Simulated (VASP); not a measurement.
# C in VASP: single point with PBEsol+D4

Aim: the single point of C with PBEsol+D4.

Program: VASP 6.6.1. These are calculated values, not measurements. Logs are shortened: lines on timing, memory, paths and dates and some standing lists are left out, and cuts for length are marked.

## 1. The cell of the first run

The cell holds a slab with vacuum, 8 atoms: a = 4.914 Å, b = 4.914 Å, c = 21.585 Å, α = 90.00°, β = 90.00°, γ = 120.00°.

## 2. Single point, PBEsol+D4

Input file INCAR:

```
ALGO = Normal
DIPOL = 0.5 0.5 0.703
EDIFF = 1E-6
ENCUT = 520
GGA = PS
GGA_COMPAT = False
IDIPOL = 3
ISIF = 2
ISMEAR = 0
IVDW = 13
LASPH = True
LCHARG = False
LDIPOL = True
LREAL = False
LWAVE = False
NBANDS = 26
NELM = 120
NELMDL = -8
PREC = Accurate
SIGMA = 0.04
```

Input file KPOINTS:

```
k-points
0
Gamma
  9 9 1
```

Input file POSCAR:

```
C
1.0
    4.9137360773      0.0000000000      0.0000000000
   -2.4568680386      4.2554202705      0.0000000000
    0.0000000000      0.0000000000     21.5850862099
C
8
Direct
    0.0000000000      0.3333333333      0.7023599989
    0.0001228321      0.8333936015      0.7026285640
    0.4999374360      0.3332105012      0.7026285640
    0.4999397319      0.8333958973      0.7026285640
    0.1667292306      0.1666063985      0.7026285640
    0.1667269348      0.6667894988      0.7026285640
    0.6665438346      0.1666041027      0.7026285640
    0.6666666667      0.6666666667      0.7023599989
```

Potentials or basis: VASP PAW PBE potentials, release 64 (C).

Run with:

```bash
> cat potpaw_PBE.64/C/POTCAR > POTCAR
> mpirun -np 1 vasp_std > vasp.out
```

OUTCAR:

```text
EDIFF = 1E-6
   ENCUT = 520
   GGA = PS
   ISIF = 2
   ISMEAR = 0
   IVDW = 13
   LASPH = True
   LREAL = False
   NELM = 120
   NELMDL = -8
   PREC = Accurate

 ion  position               nearest neighbor table
   1  0.000  0.333  0.702-   5 1.42   7 1.42   6 1.42
   2  0.000  0.833  0.703-   6 1.42   5 1.42   8 1.42
   3  0.500  0.333  0.703-   5 1.42   7 1.42   8 1.42
   4  0.500  0.833  0.703-   7 1.42   6 1.42   8 1.42
   5  0.167  0.167  0.703-   3 1.42   2 1.42   1 1.42
   6  0.167  0.667  0.703-   2 1.42   4 1.42   1 1.42
   7  0.667  0.167  0.703-   4 1.42   3 1.42   1 1.42
   8  0.667  0.667  0.702-   4 1.42   2 1.42   3 1.42

  LATTYP: Found a hexagonal cell.
 ALAT       =     4.9137360773
 C/A-ratio  =     4.3928053665

  Lattice vectors:

 A1 = (   4.9137360773,   0.0000000000,   0.0000000000)
 A2 = (  -2.4568680386,   4.2554202705,   0.0000000000)
 A3 = (   0.0000000000,   0.0000000000,  21.5850862099)

Analysis of symmetry for initial positions (statically):
=====================================================================
 Subroutine PRICEL returns:
 Original cell was already a primitive cell.

 Routine SETGRP: Setting up the symmetry group for a
 hexagonal supercell.

 Subroutine GETGRP returns: Found 12 space group operations
 (whereof  2 operations were pure point group operations)
 out of a pool of 24 trial point group operations.

The static configuration has the point symmetry C_1h.
 The point group associated with its full space group is C_6v.

Analysis of symmetry for dynamics (positions and initial velocities):
=====================================================================
 Subroutine PRICEL returns:
 Original cell was already a primitive cell.

 Routine SETGRP: Setting up the symmetry group for a
 hexagonal supercell.

 Subroutine GETGRP returns: Found 12 space group operations
 (whereof  2 operations were pure point group operations)
 out of a pool of 24 trial point group operations.

The dynamic configuration has the point symmetry C_1h.
 The point group associated with its full space group is C_6v.

 Subroutine INISYM returns: Found 12 space group operations
 (whereof  2 operations are pure point group operations),
 and found     1 'primitive' translations

----------------------------------------------------------------------------------------

                                     Primitive cell

  volume of cell :     451.3444

  direct lattice vectors                    reciprocal lattice vectors
     4.913736077  0.000000000  0.000000000     0.203511134  0.117497208  0.000000000
    -2.456868039  4.255420271  0.000000000     0.000000000  0.234994416  0.000000000
     0.000000000  0.000000000 21.585086210     0.000000000  0.000000000  0.046328284

  length of vectors
     4.913736077  4.913736077 21.585086210     0.234994416  0.234994416  0.046328284

  position of ions in fractional coordinates (direct lattice)
     1.000000000  0.333333333  0.702359999
     0.000122832  0.833393601  0.702628564
     0.499937436  0.333210501  0.702628564
     0.499939732  0.833395897  0.702628564
     0.166729231  0.166606399  0.702628564
     0.166726935  0.666789499  0.702628564
     0.666543835  0.166604103  0.702628564
     0.666666667  0.666666667  0.702359999

  ion indices of the primitive-cell ions
   primitive index   ion index
                 1           1
                 2           2
                 3           3
                 4           4
                 5           5
                 6           6
                 7           7
                 8           8

----------------------------------------------------------------------------------------

 KPOINTS: k-points

Automatic generation of k-mesh.
 Grid dimensions read from file:
 generate k-points for:    9    9    1

 Generating k-lattice:

  Cartesian coordinates                     Fractional coordinates (reciprocal lattice)
     0.022612348  0.013055245  0.000000000     0.111111111  0.000000000  0.000000000
     0.000000000  0.026110491  0.000000000     0.000000000  0.111111111  0.000000000
     0.000000000  0.000000000  0.046328284     0.000000000  0.000000000  1.000000000

  Length of vectors
     0.026110491  0.026110491  0.046328284

  Shift w.r.t. Gamma in fractional coordinates (k-lattice)
     0.000000000  0.000000000  0.000000000

 Subroutine IBZKPT returns following result:
 ===========================================

 Found     12 irreducible k-points:

 Following reciprocal coordinates:
            Coordinates               Weight
  0.000000  0.000000  0.000000      1.000000
  0.111111  0.000000  0.000000      6.000000
  0.222222  0.000000  0.000000      6.000000
  0.333333  0.000000  0.000000      6.000000
  0.444444  0.000000  0.000000      6.000000
  0.111111  0.111111  0.000000      6.000000
  0.222222  0.111111  0.000000     12.000000
  0.333333  0.111111  0.000000     12.000000
  0.444444  0.111111  0.000000      6.000000
  0.222222  0.222222  0.000000      6.000000
  0.333333  0.222222  0.000000     12.000000
  0.333333  0.333333  0.000000      2.000000
   k-points           NKPTS =     12   k-points in BZ     NKDIM =     12   number of bands    NBANDS=     26
   number of dos      NEDOS =    301   number of ions     NIONS =      8
   total plane-waves  NPLWV = 259200
   dimension x,y,z NGX =    40 NGY =   40 NGZ =  162
   dimension x,y,z NGXF=    80 NGYF=   80 NGZF=  324
   ions per type =               8
   NGX,Y,Z   is equivalent  to a cutoff of  13.53, 13.53, 12.48 a.u.
   NGXF,Y,Z  is equivalent  to a cutoff of  27.07, 27.07, 24.95 a.u.
 SYSTEM =  unknown system
   PREC   = accura    normal or accurate (medium, high low for compatibility)
   ISTART =      0    job   : 0-new  1-cont  2-samecut
   ICHARG =      2    charge: 1-file 2-atom 10-const
   ISPIN  =      1    spin polarized calculation?
   LNONCOLLINEAR =      F non collinear calculations
   LSORBIT =      F    spin-orbit coupling
   LASPH  =      T    aspherical Exc in radial PAW
   ENCUT  =  520.0 eV  38.22 Ry    6.18 a.u.   9.14  9.14 40.13*2*pi/ulx,y,z
   NELM   =    120;   NELMIN=  2; NELMDL= -8     # of ELM steps
   EDIFF  = 0.1E-05   stopping-criterion for ELM
   LREAL  =      F    real-space projection
   EDIFFG = 0.1E-04   stopping-criterion for IOM
   NSW    =      0    number of steps for IOM
   IBRION =     -1    ionic relax: 0-MD 1-quasi-New 2-CG
   NFREE  =      0    steps in history (QN), initial steepest desc. (CG)
   ISIF   =      2    stress and relaxation
   ISYM   =      2    0-nonsym 1-usesym 2-fastsym
   POTIM  = 0.5000    time-step for ionic-motion
   TEBEG  =    0.0;   TEEND  =   0.0 temperature during run
   PSTRESS=    0.0 pullay stress
   NELECT =      32.0000    total number of electrons
   NUPDOWN=      -1.0000    fix difference up-down
   EMIN   =  10.00;   EMAX   =-10.00  energy-range for DOS
   EFERMI =   0.00;   METHOD = LEGACY
   ISMEAR =     0;   SIGMA  =   0.04  broadening in eV -4-tet -1-fermi 0-gaus
   EFERMI_NEDOS =   21; number of points for ismear=-14 and -15
   IALGO  =     38    algorithm
   IMIX   =      4    mixing-type and parameters
     AMIX     =   0.40;   BMIX     =  1.00
     AMIX_MAG =   1.60;   BMIX_MAG =  1.00
  volume/ion in A,a.u.               =      56.42       380.73
  Fermi-wavevector in a.u.,A,eV,Ry     =   0.677572  1.280425  6.246487  0.459104
  Thomas-Fermi vector in A             =   1.755220
   LORBIT       =      0    0 simple, 1 ext, 2 COOP (PROOUT), +10 PAW based schemes
   GGA     = PS    functional components
   LHFCALC =     F    Hartree Fock is set to
   AEXX    =    0.0000 exact exchange contribution
   IVDW    =    13    specifies the selected vdW correction
   LEPSILON=     F    determine dielectric tensor
   LRPA    =     F    only Hartree local field effects (RPA)
 non-spin polarized calculation
 Gauss-broadening in eV      SIGMA  =   0.04
  energy-cutoff  :      520.00
  volume of cell :      451.34
 maximum number of plane-waves:     12196
 NGX is ok and might be reduce to    40

 dipolmoment           0.000000      0.000000     -0.000001 electrons x Angstroem

 number of electron      32.0000000 magnetization

 dipolmoment           0.000000      0.000000      0.000000 electrons x Angstroem

 Free energy of the ion-electron system (eV)
  ---------------------------------------------------
  ext. energy  EPLUGINS =         0.00000000
  ---------------------------------------------------
  free energy    TOTEN  =       -77.12694230 eV

  energy without entropy =      -77.12582785  energy(sigma->0) =      -77.12638507

 E-fermi :  -2.8968     XC(G=0):  -2.0174

 val. band max:       -2.8968037782   @ k =   0.3333   0.3333   0.0000
 cond. band min:      -2.8968037013   @ k =   0.3333   0.3333   0.0000
 fundamental gap:      0.0000000769
 Fermi energy:        -2.8968037397

 k-point     1 :       0.0000    0.0000    0.0000
  band No.  band energies     occupation
      1     -22.4702      2.00000
      2     -17.1474      2.00000
      3     -17.1474      2.00000
      4     -17.1357      2.00000
      5     -16.2109      2.00000
      6     -16.2038      2.00000
[... 18 lines left out ...]
     25       4.0929      0.00000
     26       4.5465      0.00000

 k-point     2 :       0.1111    0.0000    0.0000
  band No.  band energies     occupation
      1     -22.3967      2.00000
      2     -17.9376      2.00000
      3     -17.3899      2.00000
      4     -17.3846      2.00000
      5     -15.8419      2.00000
      6     -15.8397      2.00000
[... 18 lines left out ...]
     25       4.1935      0.00000
[... 260 lines left out ...]
     25       4.1486      0.00000
     26       4.2133      0.00000

 k-point    12 :       0.3333    0.3333    0.0000
  band No.  band energies     occupation
      1     -20.5151      2.00000
      2     -20.5055      2.00000
      3     -20.5055      2.00000
      4     -15.4639      2.00000
      5     -15.4639      2.00000
      6     -13.5812      2.00000
[... 18 lines left out ...]
     25       3.9831      0.00000
     26       3.9831      0.00000

------------------------ aborting loop because EDIFF is reached ----------------------------------------

 vacuum level on the upper side and lower side of the slab       (xc-potential included)        -0.102        -0.097

  DFT-D4 for vdW energy calculation

  Edisp (eV):   -0.39111

  FORCE on cell =-STRESS in cart. coord.  units (eV):
  Direction    XX          YY          ZZ          XY          YZ          ZX
  --------------------------------------------------------------------------------------
  -------------------------------------------------------------------------------------
  Total       0.49275     0.49275    -0.04473     0.00000    -0.00000     0.00000
  in kB       1.74915     1.74915    -0.15878     0.00000    -0.00000     0.00000
  external pressure =        1.11 kB  Pullay stress =        0.00 kB

 VOLUME and BASIS-vectors are now :
 -----------------------------------------------------------------------------
  energy-cutoff  :      520.00
  volume of cell :      451.34
      direct lattice vectors                 reciprocal lattice vectors
     4.913736077  0.000000000  0.000000000     0.203511134  0.117497208  0.000000000
    -2.456868039  4.255420271  0.000000000     0.000000000  0.234994416  0.000000000
     0.000000000  0.000000000 21.585086210     0.000000000  0.000000000  0.046328284

 POSITION                                       TOTAL-FORCE (eV/Angst)
 -----------------------------------------------------------------------------------
     -0.81896      1.41847     15.16050         0.000000     -0.000000      0.075721
     -2.04693      3.54644     15.16630        -0.037445     -0.021619     -0.025240
      1.63791      1.41795     15.16630         0.000000      0.043238     -0.025240
      0.40903      3.54645     15.16630         0.037445     -0.021619     -0.025240
      0.40993      0.70898     15.16630        -0.037445      0.021619     -0.025240
     -0.81896      2.83747     15.16630        -0.000000     -0.043238     -0.025240
      2.86590      0.70897     15.16630         0.037445      0.021619     -0.025240
      1.63791      2.83695     15.16050         0.000000     -0.000000      0.075721
 -----------------------------------------------------------------------------------
    total drift:                                0.000038     -0.000006      0.000119

  FREE ENERGIE OF THE ION-ELECTRON SYSTEM (eV)
  ---------------------------------------------------
  free  energy   TOTEN  =       -77.5180561810 eV

  energy  without entropy=      -77.5169417325  energy(sigma->0) =      -77.51749896

 vacuum level on the upper side and lower side of the slab         1.296         1.300
```

Wall time 6.5 min (1 thread of Intel Xeon 8481C, shared host); peak memory 0.59 GiB.

What came out:

```
Free energy                : -77.5181 eV
Largest force              : 0.076 eV/Å
Band gap on the k mesh     : zero (filled and empty bands touch)
Dispersion energy per atom : -0.049 eV
```

Forces on the atoms (eV/Å):
```
C    0.000  0.000  0.076
C   -0.037 -0.022 -0.025
C    0.000  0.043 -0.025
C    0.037 -0.022 -0.025
C   -0.037  0.022 -0.025
C    0.000 -0.043 -0.025
C    0.037  0.022 -0.025
C    0.000  0.000  0.076
```

Caveat: the PAW data sets were made with another functional, which shifts forces and pressure a little.
